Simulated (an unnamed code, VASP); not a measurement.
**Two plane-wave programs on Ag**

File INCAR:

```
ALGO = Normal
EDIFF = 1E-6
ENCUT = 520
GGA = PE
ISIF = 2
ISMEAR = -1
LASPH = T
LCHARG = T
LELF = T
LREAL = F
LVHAR = T
LWAVE = F
NBANDS = 18
NELM = 100
PREC = Accurate
SIGMA = 0.1
```

KPOINTS

```
k-points
0
Gamma
  15 15 15
```

File POSCAR:

```
Ag
1.0
   -2.4641472731      2.4641472731      1.3013291415
    2.4641472731     -2.4641472731      1.3013291415
    2.4641472731      2.4641472731     -1.3013291415
Ag
2
Direct
   -0.3750000000     -0.1250000000     -0.2500000000
    0.3750000000      0.1250000000      0.2500000000
```

Input for the unnamed code:

```yaml
crystal:
  lattice:
    - [-2.4641472731, 2.4641472731, 1.3013291415]
    - [2.4641472731, -2.4641472731, 1.3013291415]
    - [2.4641472731, 2.4641472731, -1.3013291415]
  atoms:
    - { symbol: Ag, position: [-0.375, -0.125, -0.25] }
    - { symbol: Ag, position: [0.375, 0.125, 0.25] }
kpoints:
  mp_grid: { grid: [15, 15, 15] }
scf:
  occupations: { method: fermi_dirac, width: 0.1 }
hamiltonian:
  xc: pbe
  pseudopotentials: { kind: paw }
output:
  forces: true
  stress: true
  eigenvalues: true
  populations: true
```

Change from the starting cell: volume scaled by 0.8, PAW files.

Alike in both runs: task single point; functional PBE; k mesh 15 × 15 × 15; occupations fermi-dirac, width 0.1 eV; no spin polarisation.

|  | VASP | unnamed code |
| --- | --- | --- |
| version | VASP 6.6.1 | unnamed code |
| potentials or method | VASP PAW PBE potentials, release 64 (Ag) | PAW with the unnamed code's default frozen-core files, scalar-relativistic |
| plane-wave cutoff (eV) | 520 | 420 |
| valence electrons in the cell | 22 | 38 |

VASP gave:

* pressure (GPa): 30.5

Task: Which values does the unnamed code return?

Result: Pressure (GPa): 31.0.

Both programs put the cell under a high pressure, so it lies far from rest at this level. With one functional, cell and mesh, what is left measures potentials, basis and numerics. VASP's potentials hold 22 valence electrons a cell and the unnamed code's 38, so a difference there can come from the potentials and not from the codes.

Cost of the runs:

|  | unnamed code | VASP |
| --- | --- | --- |
| wall time | 3.8 s | not given |
| run on | 1 thread | 1 core |
| processor | AMD EPYC 9R45 (Zen 5) | Intel Xeon 6975P-C (Granite Rapids) |
| launch command | `dft run input.yaml --threads 1 --pin off --max-ram 2048MiB --backend cpu --events-out ev --progress --plain --runs-dir out` | `mpirun -np 1 vasp_std > vasp.out` |

Each time is that of a single run on a shared host, so it is rough. A time includes anything else that the run computed. The unnamed code was a development build. These times show the scale of the cost.
